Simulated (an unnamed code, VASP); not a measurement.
## BN in VASP and in the unnamed code

The input POSCAR:

```
BN
1.0
    2.5539396017      0.0223469715      0.0000000000
   -1.2576167558      2.2006030890      0.0000000000
    0.0000000000      0.0000000000      4.2268550000
B N
2 2
Direct
    0.6666666667      0.3333333333      0.9997240000
    0.3333333333      0.6666666667      0.4997240000
    0.6666666667      0.3333333333      0.6252760000
    0.3333333333      0.6666666667      0.1252760000
```

INCAR.step1

```
  PREC = Accurate
  ENCUT = 1460
  ISMEAR = 0
  SIGMA = 0.05
  LREAL = F
  LASPH = T
  NELM = 120
  NBANDS = 16
  GGA = PE
  ALGO = Normal
  EDIFF = 1E-5
  LWAVE = T
  LCHARG = F
  GGA_COMPAT = F
```

File INCAR.step2:

```
  PREC = Accurate
  ENCUT = 1460
  EDIFF = 1E-6
  ISMEAR = 0
  SIGMA = 0.05
  LREAL = F
  LASPH = T
  NELM = 120
  ALGO = Normal
  ISIF = 2
  LWAVE = F
  LCHARG = F
  METAGGA = R2SCAN
  LMIXTAU = T
  NBANDS = 16
  ISTART = 1
  GGA_COMPAT = F
```

KPOINTS

```
Automatic mesh
0
Gamma
  12 12 6
```

Input for the unnamed code:

```yaml
crystal:
  lattice:
    - [2.5539396017, 0.0223469715, 0.0]
    - [-1.2576167558, 2.200603089, 0.0]
    - [0.0, 0.0, 4.226855]
  atoms:
    - { symbol: B, position: [0.6666666667, 0.3333333333, 0.999724] }
    - { symbol: B, position: [0.3333333333, 0.6666666667, 0.499724] }
    - { symbol: "N", position: [0.6666666667, 0.3333333333, 0.625276] }
    - { symbol: "N", position: [0.3333333333, 0.6666666667, 0.125276] }
basis:
  ecutwfc: 500
kpoints:
  mp_grid: { grid: [12, 12, 6] }
hamiltonian:
  xc: r2scan
scf:
  occupations: { method: gaussian, width: 0.05 }
output:
  forces: true
  stress: true
  eigenvalues: true
```

Change from the starting cell: strain +0.0175 x Voigt [0, 0, 0, 0, 0, 1], atoms carried along.

Alike in both runs: task single point; functional r2SCAN; k mesh 12 × 12 × 6; occupations gaussian, width 0.05 eV; no spin polarisation.

|  | VASP | unnamed code |
| --- | --- | --- |
| version | VASP 6.6.1 | unnamed code |
| potentials or method | VASP PAW PBE potentials, release 64 (B_h, N_h) | scalar-relativistic, plane waves, PAW |
| plane-wave cutoff (eV) | 1460 | 500 |
| valence electrons in the cell | 16 | 16 |

```csv
,VASP,unnamed code,unnamed code less VASP
gap on the k mesh at the Fermi level (eV),5.69,5.70,+0.016
least direct gap on the mesh (eV),8.80,8.82,+0.016
pressure (GPa),-5.1,-4.6,+0.44
"traceless stress, the component that is largest in VASP (GPa)",-7.35,-7.34,+0.013
rms of the force components (eV/Å),0.030,0.030,+0.0003
```

VASP's potentials were made for PBE, not for r2SCAN. Atom by atom the forces differ by 0.001 eV/Å (rms over components). With one functional, cell and mesh, what is left measures potentials, basis and numerics.

Run times:

|  | VASP | unnamed code |
| --- | --- | --- |
| wall time | not given | 15 s |
| run on | 1 core | 1 thread |
| processor | Intel Xeon 6975P-C (Granite Rapids) | Arm Neoverse V2 |
| launch command | `mpirun -np 1 vasp_std > vasp.out` | `dft run input.yaml --threads 1 --pin off --max-ram 2560MiB --backend cpu --events-out ev --progress --plain --runs-dir out` |

Each time is that of a single run on a host shared with other jobs, which can slow it. A run may also have computed things that aren't shown. The unnamed code was a development build. These times show the scale of the cost.
